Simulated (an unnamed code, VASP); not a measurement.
SiO2 in VASP and in the unnamed code

```xyz
9
Lattice="5.0797 0.0000 0.0000 -2.5399 4.3992 0.0000 0.0000 0.0000 5.5590" Properties=species:S:1:pos:R:3 pbc="T T T"
Si    2.5399    0.0000   -0.0104
Si    1.2699    2.1996    1.8547
Si   -1.2699    2.1996    3.7147
O     1.5079    0.9514    0.8244
O     0.0834    1.8008    2.9012
O     3.4270    0.9387    4.6129
O     1.0319    3.4477    0.8244
O     2.4564    2.5983    2.9012
O    -0.8871    3.4605    4.6129
```

Change from the starting cell: mode 10 (373.6 1/cm) frozen in, largest displacement -0.150 Å.

Alike in both runs: task single point; functional PBEsol; k mesh 6 × 6 × 4; occupations gaussian, width 0.05 eV; no spin polarisation.

```csv
,VASP,unnamed code
version,VASP 6.6.1,unnamed code
potentials or method,"VASP PAW PBE potentials, release 64 (Si, O)","scalar-relativistic, plane waves, PAW"
plane-wave cutoff (eV),600,420
valence electrons in the cell,48,48
```

VASP gave:

| Property | Result |
| --- | --- |
| gap on the k mesh at the Fermi level (eV) | 5.19 |
| least direct gap on the mesh (eV) | 5.44 |
| pressure (GPa) | 0.0 |
| traceless stress, the component that is largest in VASP (GPa) | 2.72 |
| rms of the force components (eV/Å) | 0.491 |

**Question.** Estimate the unnamed code's values.

**Answer.** gap on the k mesh at the Fermi level (eV): 5.19; least direct gap on the mesh (eV): 5.44; pressure (GPa): -0.3; traceless stress, the component that is largest in VASP (GPa): 2.67; rms of the force components (eV/Å): 0.489.

VASP's potentials were made for PBE, not for PBEsol. Atom by atom the forces differ by 0.004 eV/Å (rms over components).

Run times:

- unnamed code: 12 s of wall time on 2 threads of an Arm Neoverse V1, started by `dft run input.yaml --threads 2 --pin off --max-ram 5120MiB --backend cpu --events-out ev --progress --plain --runs-dir out`.

Each time is that of a single run on a host shared with other jobs, which can slow it. A time includes anything else that the run computed. The unnamed code was a development build. These times show the scale of the cost.
